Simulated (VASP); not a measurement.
Write the native input for VASP 6.6.1 that does the following.

| Property | Result |
| --- | --- |
| Task | single point |
| Functional | PBE |
| Potentials or basis | VASP PAW PBE potentials, release 64 (Si, C) |
| Cutoff | 600 eV |
| k mesh | 12 × 12 × 4 |
| Occupations | gaussian, width 0.05 eV |
| Spin | no spin polarisation |
| Dipole correction | no |
| Further INCAR settings | ALGO = Normal; EDIFF = 1e-06; NBANDS = 26 |

The structure of SiC lies in POSCAR:

```
SiC
1.0
    3.2487685143      0.0000000000      0.0000000000
   -1.6243842571      2.6795391090      0.0000000000
    0.0000000000      0.0000000000     10.1291708101
Si C
4 4
Direct
    0.6666666667      0.3333333333      0.9378436843
    0.3333333333      0.6666666667      0.4378436843
    0.0000000000      0.0000000000      0.6878989045
    0.0000000000      0.0000000000      0.1878989045
    0.6666666667      0.3333333333      0.7498087506
    0.3333333333      0.6666666667      0.2498087506
    0.0000000000      0.0000000000      0.5004476606
    0.0000000000      0.0000000000      0.0004476606
```

This cell differs from its parent crystal: normal strain along x +0.0500, normal strain along z +0.0000.

These files were run (other wordings do the same):

INCAR

```
PREC = Accurate ; ENCUT = 600
EDIFF = 1E-6 ; ISMEAR = 0
SIGMA = 0.05 ; LREAL = False
LASPH = True ; NELM = 120
ALGO = Normal ; ISIF = 2
LWAVE = False ; LCHARG = False
GGA = PE ; NBANDS = 26
GGA_COMPAT = False
```

KPOINTS

```
Automatic mesh
0
Gamma
  12 12 4
```

Potentials or basis: VASP PAW PBE potentials, release 64 (Si, C).

The run is started by

```sh
$ cat potpaw_PBE.64/Si/POTCAR potpaw_PBE.64/C/POTCAR > POTCAR
$ mpirun -np 1 vasp_std > vasp.out
```

It gave:

- Pressure: -9.2 GPa
- Largest force: 0.396 eV/Å
- Band gap on the k mesh: 1.65 eV (least direct gap 3.10 eV)

Caveat: the cell differs from its parent crystal (normal strain along x +0.0500, normal strain along z +0.0000); the stress differs along the axes, from -22 to -2 GPa.

Run time: 7.6 min on 1 thread of Oxide Virtual Turin-like Processor, with other jobs on the host, peak memory 0.39 GiB.
